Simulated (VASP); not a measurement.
# WC (Fm-3m) in VASP: single point with r2SCAN

Aim: the single point of WC with r2SCAN.

Program: VASP 6.6.1. These are calculated values, not measurements. Logs are shortened: lines on timing, memory, paths and dates and some standing lists are left out, and cuts for length are marked.

**1. The cell of the first run**

The structure is cubic, space group Fm-3m (No. 225). Conventional cell: a = 4.276 Å, b = 4.276 Å, c = 4.276 Å, α = 90.00°, β = 90.00°, γ = 90.00°. W (site symmetry m-3m) has 6 C at 2.14 Å within 2.8 Å. C (site symmetry m-3m) has 6 W at 2.14 Å within 2.8 Å.

**2. Single point, r2SCAN (strain -0.025 along x and y, -0.025 along z)**

Input file POSCAR:

```
WC
1.0
    0.0000000000      2.1378669000      2.1378669000
    2.1378669000      0.0000000000      2.1378669000
    2.1378669000      2.1378669000      0.0000000000
W C
1 1
Direct
    0.0000000000      0.0000000000      0.0000000000
    0.5000000000      0.5000000000      0.5000000000
```

Input file INCAR.step1:

```
PREC = Accurate
ENCUT = 1430
ISMEAR = 0
SIGMA = 0.15
LREAL = False
LASPH = True
NELM = 120
NBANDS = 16
GGA = PE
ALGO = Normal
EDIFF = 1E-5
LWAVE = True
LCHARG = False
GGA_COMPAT = False
```

Input file INCAR.step2:

```
PREC = Accurate
ENCUT = 1430
EDIFF = 1E-6
ISMEAR = 0
SIGMA = 0.15
LREAL = False
LASPH = True
NELM = 120
ALGO = Normal
ISIF = 2
LWAVE = False
LCHARG = False
METAGGA = R2SCAN
LMIXTAU = True
NBANDS = 16
ISTART = 1
GGA_COMPAT = False
```

Input file KPOINTS:

```
Automatic mesh
0
Gamma
  18 18 18
```

Potentials or basis: VASP PAW PBE potentials, release 64 (W_sv, C_h).

Run with:

```console
$ cat potpaw_PBE.64/W_sv/POTCAR potpaw_PBE.64/C_h/POTCAR > POTCAR
$ cp INCAR.step1 INCAR
$ mpirun -np 1 vasp_std > vasp.out
$ cp INCAR.step2 INCAR
$ mpirun -np 1 vasp_std > vasp.out
```

OUTCAR:

```text
PREC = Accurate
   ENCUT = 1430
   EDIFF = 1E-6
   ISMEAR = 0
   LREAL = False
   LASPH = True
   NELM = 120
   ISIF = 2
   METAGGA = R2SCAN
   ISTART = 1

 ion  position               nearest neighbor table
   1  0.000  0.000  0.000-   2 2.14   2 2.14   2 2.14   2 2.14   2 2.14   2 2.14
   2  0.500  0.500  0.500-   1 2.14   1 2.14   1 2.14   1 2.14   1 2.14   1 2.14

  LATTYP: Found a face centered cubic cell.
 ALAT       =     4.2757338000

  Lattice vectors:

 A1 = (   0.0000000000,   2.1378669000,   2.1378669000)
 A2 = (   2.1378669000,   0.0000000000,   2.1378669000)
 A3 = (   2.1378669000,   2.1378669000,   0.0000000000)

Analysis of symmetry for initial positions (statically):
=====================================================================
 Subroutine PRICEL returns:
 Original cell was already a primitive cell.

 Routine SETGRP: Setting up the symmetry group for a
 face centered cubic supercell.

 Subroutine GETGRP returns: Found 48 space group operations
 (whereof 48 operations were pure point group operations)
 out of a pool of 48 trial point group operations.

The static configuration has the point symmetry O_h .

Analysis of symmetry for dynamics (positions and initial velocities):
=====================================================================
 Subroutine PRICEL returns:
 Original cell was already a primitive cell.

 Routine SETGRP: Setting up the symmetry group for a
 face centered cubic supercell.

 Subroutine GETGRP returns: Found 48 space group operations
 (whereof 48 operations were pure point group operations)
 out of a pool of 48 trial point group operations.

The dynamic configuration has the point symmetry O_h .

 Subroutine INISYM returns: Found 48 space group operations
 (whereof 48 operations are pure point group operations),
 and found     1 'primitive' translations

----------------------------------------------------------------------------------------

                                     Primitive cell

  volume of cell :      19.5421

  direct lattice vectors                    reciprocal lattice vectors
     0.000000000  2.137866900  2.137866900    -0.233877984  0.233877984  0.233877984
     2.137866900  0.000000000  2.137866900     0.233877984 -0.233877984  0.233877984
     2.137866900  2.137866900  0.000000000     0.233877984  0.233877984 -0.233877984

  length of vectors
     3.023400365  3.023400365  3.023400365     0.405088551  0.405088551  0.405088551

  position of ions in fractional coordinates (direct lattice)
     0.000000000  0.000000000  0.000000000
     0.500000000  0.500000000  0.500000000

  ion indices of the primitive-cell ions
   primitive index   ion index
                 1           1
                 2           2

----------------------------------------------------------------------------------------

 KPOINTS: Automatic mesh

Automatic generation of k-mesh.
 Grid dimensions read from file:
 generate k-points for:   18   18   18

 Generating k-lattice:

  Cartesian coordinates                     Fractional coordinates (reciprocal lattice)
    -0.012993221  0.012993221  0.012993221     0.055555556  0.000000000  0.000000000
     0.012993221 -0.012993221  0.012993221     0.000000000  0.055555556  0.000000000
     0.012993221  0.012993221 -0.012993221     0.000000000  0.000000000  0.055555556

  Length of vectors
     0.022504919  0.022504919  0.022504919

  Shift w.r.t. Gamma in fractional coordinates (k-lattice)
     0.000000000  0.000000000  0.000000000

 Subroutine IBZKPT returns following result:
 ===========================================

 Found    195 irreducible k-points:

 Following reciprocal coordinates:
            Coordinates               Weight
  0.000000  0.000000  0.000000      1.000000
  0.055556  0.000000  0.000000      8.000000
  0.111111  0.000000  0.000000      8.000000
  0.166667  0.000000  0.000000      8.000000
  0.222222  0.000000  0.000000      8.000000
  0.277778  0.000000  0.000000      8.000000
[... 16 lines left out ...]
 -0.277778  0.055556  0.000000     24.000000
 -0.222222  0.055556  0.000000     24.000000
 [... further k-points ...]
   k-points           NKPTS =    195   k-points in BZ     NKDIM =    195   number of bands    NBANDS=     16
   number of dos      NEDOS =    301   number of ions     NIONS =      2
   total plane-waves  NPLWV =  64000
   dimension x,y,z NGX =    40 NGY =   40 NGZ =   40
   dimension x,y,z NGXF=    80 NGYF=   80 NGZF=   80
   ions per type =               1   1
   NGX,Y,Z   is equivalent  to a cutoff of  21.99, 21.99, 21.99 a.u.
   NGXF,Y,Z  is equivalent  to a cutoff of  43.99, 43.99, 43.99 a.u.
 SYSTEM =  unknown system
   PREC   = accura    normal or accurate (medium, high low for compatibility)
   ISTART =      1    job   : 0-new  1-cont  2-samecut
   ICHARG =      0    charge: 1-file 2-atom 10-const
   ISPIN  =      1    spin polarized calculation?
   LNONCOLLINEAR =      F non collinear calculations
   LSORBIT =      F    spin-orbit coupling
   LASPH  =      T    aspherical Exc in radial PAW
   ENCUT  = 1430.0 eV 105.10 Ry   10.25 a.u.   9.32  9.32  9.32*2*pi/ulx,y,z
   NELM   =    120;   NELMIN=  2; NELMDL=  0     # of ELM steps
   EDIFF  = 0.1E-05   stopping-criterion for ELM
   LREAL  =      F    real-space projection
[... 7 lines left out ...]
   TEBEG  =    0.0;   TEEND  =   0.0 temperature during run
   PSTRESS=    0.0 pullay stress
   NELECT =      18.0000    total number of electrons
   NUPDOWN=      -1.0000    fix difference up-down
   EMIN   =  10.00;   EMAX   =-10.00  energy-range for DOS
   EFERMI =   0.00;   METHOD = LEGACY
   ISMEAR =     0;   SIGMA  =   0.15  broadening in eV -4-tet -1-fermi 0-gaus
   EFERMI_NEDOS =   21; number of points for ismear=-14 and -15
   IALGO  =     38    algorithm
   IMIX   =      4    mixing-type and parameters
     AMIX     =   0.40;   BMIX     =  1.00
     AMIX_MAG =   1.60;   BMIX_MAG =  1.00
  volume/ion in A,a.u.               =       9.77        65.94
  Fermi-wavevector in a.u.,A,eV,Ry     =   1.592850  3.010051 34.520329  2.537173
  Thomas-Fermi vector in A             =   2.691172
   LORBIT       =      0    0 simple, 1 ext, 2 COOP (PROOUT), +10 PAW based schemes
   METAGGA = R2SCAN    functional components
   LHFCALC =     F    Hartree Fock is set to
   AEXX    =    0.0000 exact exchange contribution
   IVDW    =     0    specifies the selected vdW correction
   LEPSILON=     F    determine dielectric tensor
   LRPA    =     F    only Hartree local field effects (RPA)
 non-spin polarized calculation
 Gauss-broadening in eV      SIGMA  =   0.15
  energy-cutoff  :     1430.00
  volume of cell :       19.54
 maximum number of plane-waves:      2424
 NGX is ok and might be reduce to    40

 number of electron      18.0000000 magnetization

 Free energy of the ion-electron system (eV)
  ---------------------------------------------------
  ext. energy  EPLUGINS =         0.00000000
  ---------------------------------------------------
  free energy    TOTEN  =       -60.52934237 eV

  energy without entropy =      -60.52180155  energy(sigma->0) =      -60.52557196

 E-fermi :  13.9393     XC(G=0): -15.3564

 val. band max:       13.9012902314   @ k =  -0.3333   0.4444   0.2222
 cond. band min:      13.9479686098   @ k =   0.2778   0.2222   0.0000
 fundamental gap:      0.0466783784
 Fermi energy:        13.9393396309

 k-point     1 :       0.0000    0.0000    0.0000
  band No.  band energies     occupation
      1     -63.4656      2.00000
      2     -26.7861      2.00000
      3     -26.7861      2.00000
      4     -26.7861      2.00000
      5      -3.4566      2.00000
      6      10.7997      2.00000
[... 8 lines left out ...]
     15      24.4232      0.00000
     16      39.2332      0.00000

 k-point     2 :       0.0556    0.0000    0.0000
  band No.  band energies     occupation
      1     -63.4638      2.00000
      2     -26.8126      2.00000
      3     -26.7887      2.00000
      4     -26.7887      2.00000
      5      -3.3567      2.00000
      6      10.4197      2.00000
[... 8 lines left out ...]
     15      24.6553      0.00000
     16      38.1983      0.00000

 k-point     3 :       0.1111    0.0000    0.0000
  band No.  band energies     occupation
      1     -63.4586      2.00000
      2     -26.8885      2.00000
      3     -26.7963      2.00000
      4     -26.7963      2.00000
      5      -3.0631      2.00000
      6       9.5807      2.00000
[... 8 lines left out ...]
     15      25.3076      0.00000
     16      36.2761      0.00000

 k-point     4 :       0.1667    0.0000    0.0000
  band No.  band energies     occupation
      1     -63.4506      2.00000
      2     -27.0032      2.00000
      3     -26.8080      2.00000
      4     -26.8080      2.00000
      5      -2.5937      2.00000
      6       8.5730      2.00000
[... 8 lines left out ...]
     15      26.2299      0.00000
     16      34.4414      0.00000

 k-point     5 :       0.2222    0.0000    0.0000
  band No.  band energies     occupation
      1     -63.4407      2.00000
      2     -27.1411      2.00000
      3     -26.8222      2.00000
      4     -26.8222      2.00000
      5      -1.9759      2.00000
      6       7.5136      2.00000
[... 8 lines left out ...]
     15      27.1367      0.00000
     16      33.3059      0.00000

 k-point     6 :       0.2778    0.0000    0.0000
  band No.  band energies     occupation
      1     -63.4302      2.00000
      2     -27.2848      2.00000
      3     -26.8373      2.00000
      4     -26.8373      2.00000
      5      -1.2429      2.00000
      6       6.4572      2.00000
[... 8 lines left out ...]
     15      27.8269      0.00000
     16      31.6475      0.00000
[... 267 lines left out ...]
 k-point    21 :      -0.3889    0.0556    0.0000
  band No.  band energies     occupation
      1     -63.4093      2.00000
      2     -27.5431      2.00000
      3     -26.8916      2.00000
      4     -26.8622      2.00000
      5       0.7005      2.00000
      6       4.1351      2.00000
[... 8 lines left out ...]
     15      27.7642      0.00000
     16      28.1658      0.00000

 k-point    22 :      -0.3333    0.0556    0.0000
  band No.  band energies     occupation
      1     -63.4164      2.00000
      2     -27.4509      2.00000
      3     -26.8845      2.00000
      4     -26.8480      2.00000
      5      -0.1211      2.00000
      6       5.0462      2.00000
[... 8 lines left out ...]
     15      28.7650      0.00000
     16      28.9204      0.00000

 k-point    23 :      -0.2778    0.0556    0.0000
  band No.  band energies     occupation
      1     -63.4257      2.00000
      2     -27.3289      2.00000
      3     -26.8725      2.00000
      4     -26.8321      2.00000
      5      -0.9305      2.00000
      6       6.0222      2.00000
[... 8 lines left out ...]
     15      28.1100      0.00000
     16      30.2231      0.00000

 k-point    24 :      -0.2222    0.0556    0.0000
  band No.  band energies     occupation
      1     -63.4360      2.00000
      2     -27.1910      2.00000
      3     -26.8569      2.00000
      4     -26.8164      2.00000
      5      -1.6795      2.00000
      6       7.0445      2.00000
[... 8 lines left out ...]
     15      27.4980      0.00000
     16      31.5479      0.00000

 [... further k-points ...]
[... 5 lines left out ...]
  --------------------------------------------------------------------------------------
  -------------------------------------------------------------------------------------
  Total        3.5264748      3.5264748      3.5264748     -0.0000000     -0.0000000     -0.0000000
  in kB      289.1208294    289.1208294    289.1208294     -0.0000000     -0.0000000     -0.0000000
  external PRESSURE =     289.1208294 kB  Pullay stress =       0.0000000 kB

 VOLUME and BASIS-vectors are now :
 -----------------------------------------------------------------------------
  energy-cutoff  :     1430.00
  volume of cell :       19.54
      direct lattice vectors                 reciprocal lattice vectors
     0.000000000  2.137866900  2.137866900    -0.233877984  0.233877984  0.233877984
     2.137866900  0.000000000  2.137866900     0.233877984 -0.233877984  0.233877984
     2.137866900  2.137866900  0.000000000     0.233877984  0.233877984 -0.233877984

 POSITION                                       TOTAL-FORCE (eV/Angst)
 -----------------------------------------------------------------------------------
      0.00000      0.00000      0.00000        -0.000000      0.000000      0.000000
      2.13787      2.13787      2.13787         0.000000     -0.000000     -0.000000
 -----------------------------------------------------------------------------------
    total drift:                                0.000000     -0.000000     -0.000000

  FREE ENERGIE OF THE ION-ELECTRON SYSTEM (eV)
  ---------------------------------------------------
  free  energy   TOTEN  =       -60.5293423698 eV

  energy  without entropy=      -60.5218015496  energy(sigma->0) =      -60.52557196
```

It took 7.9 min on 1 thread of Intel Xeon Platinum 8488C (Sapphire Rapids), shared host; peak memory 0.49 GiB.

Results:

- Free energy: -60.5293 eV
- Pressure: 28.9 GPa
- Band gap on the k mesh: zero (bands 9 and 10 overlap by 3.70 eV)

Caveat: the cell differs from its parent crystal (strain -0.025 along x and y, -0.025 along z); the cell stands under pressure; the PAW data sets were made with another functional, which shifts forces and pressure a little; spin-orbit coupling is left out, which moves the levels of the heavy elements.

The gap in the log of VASP goes by the Fermi energy; the results here count the filled bands.